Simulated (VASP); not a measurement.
Input of a VASP 6.6.1 run:

File INCAR:

```
SYSTEM = Zr2BAs3
ALGO = Normal ; EDIFF = 1E-6
ENCUT = 520 ; GGA = PE
ISIF = 2 ; ISMEAR = 0
IVDW = 12 ; LASPH = .True.
LCHARG = .False. ; LREAL = .False.
LWAVE = .False. ; NBANDS = 30
NELM = 80 ; PREC = Accurate
SIGMA = 0.1
```

The input KPOINTS:

```
k-points
0
Gamma
  6 6 2
  0 0 0
```

Contents of POSCAR:

```
Zr2BAs3
1.0
    3.7930116700      0.0000000000      0.0000000000
   -1.8965058300      3.2848444600      0.0000000000
    0.0000000000      0.0000000000     10.4187043800
Zr B As
2 1 3
Direct
    0.3333333300      0.6666666700      0.1461914200
    0.3333333300      0.6666666700      0.8403461400
    0.0000000000      0.0000000000      0.1908586600
    0.0000000000      0.0000000000      0.0000000000
    0.3333333300      0.6666666700      0.4022213400
    0.6666666700      0.3333333300      0.6806922800
```

Potentials or basis: VASP PAW PBE potentials, release 64 (Zr_sv, B, As).

Run with:

```sh
$ cat potpaw_PBE.64/Zr_sv/POTCAR potpaw_PBE.64/B/POTCAR potpaw_PBE.64/As/POTCAR > POTCAR
$ mpirun -np 1 vasp_std > vasp.out
```

(1) Predict the pressure.

(2) Predict the band gap on the k mesh.

(3) Estimate the largest force.

## Answers

(1) 1.8 GPa.

(2) zero (bands 21 and 22 overlap by 0.98 eV).

(3) 2.845 eV/Å.

Caveat: forces of over 1 eV/Å act on the atoms, so gaps and moduli don't describe the material at rest.

Timing: the PBE+D3(BJ) single point behind this (6 atoms in its input) took 65 s (wall time) on one MPI rank of Intel Xeon Platinum 8259CL (Skylake/Cascade Lake). The host was shared, so the time is rough.
